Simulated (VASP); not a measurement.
CoSn:

```
Co Sn
1.0
     5.29659    0.00000    0.00000
    -2.64829    4.58698    0.00000
     0.00000    0.00000    4.23029
Co Sn
3 3
Direct
  0.00000 0.50000 0.00000
  0.50000 0.50000 0.00000
  0.50000 0.00000 0.00000
  0.66667 0.33333 0.50000
  0.33333 0.66667 0.50000
  0.00000 0.00000 0.00000
```

```yaml
Program: VASP 6.6.1
Task: relaxation of cell and atoms
Functional: LDA
Potentials_or_basis: VASP PAW LDA potentials, release 64 (Co, Sn_d)
Cutoff: 600 eV
k_mesh: 12 × 12 × 8
Occupations: gaussian, width 0.1 eV
Spin: no spin polarisation
```

At the start: pressure -9.5 GPa; volume 17.13 Å³/atom.

**Question.** Where does the relaxation end?

**Answer.** Over 5 steps the energy falls by 37.5 meV/atom and the volume is 15.94 Å³/atom (-6.9 %); space group P6/mmm (No. 191, to 0.1 Å) before and after.

The path:
```csv
step,energy change (eV),largest force (eV/Å),pressure (GPa),volume (Å³)
1,0.0000,0.0000,-9.48,102.78
2,0.0907,0.0000,15.06,88.43
3,-0.2251,0.0000,-0.18,95.79
4,-0.2252,0.0000,0.05,95.66
5,-0.2252,0.0000,0.05,95.66
```

Final structure:
```yaml
crystal:
  lattice:
    - [5.17531, 0.00000, 0.00000]
    - [-2.58765, 4.48195, 0.00000]
    - [0.00000, 0.00000, 4.12405]
  atoms:
    - { symbol: Co, position: [0.00000, 0.50000, 0.00000] }
    - { symbol: Co, position: [0.50000, 0.50000, 0.00000] }
    - { symbol: Co, position: [0.50000, 0.00000, 0.00000] }
    - { symbol: Sn, position: [0.66667, 0.33333, 0.50000] }
    - { symbol: Sn, position: [0.33333, 0.66667, 0.50000] }
    - { symbol: Sn, position: [0.00000, 0.00000, 0.00000] }
```

Caveat: the run has no spin polarisation.

The LDA cell relaxation behind this (6 atoms in its input) took 43 min of wall time on one MPI rank of virtual AMD Turin. Launch command: `mpirun -np 1 vasp_std > vasp.out`. The host was shared with other jobs, which can slow a run.
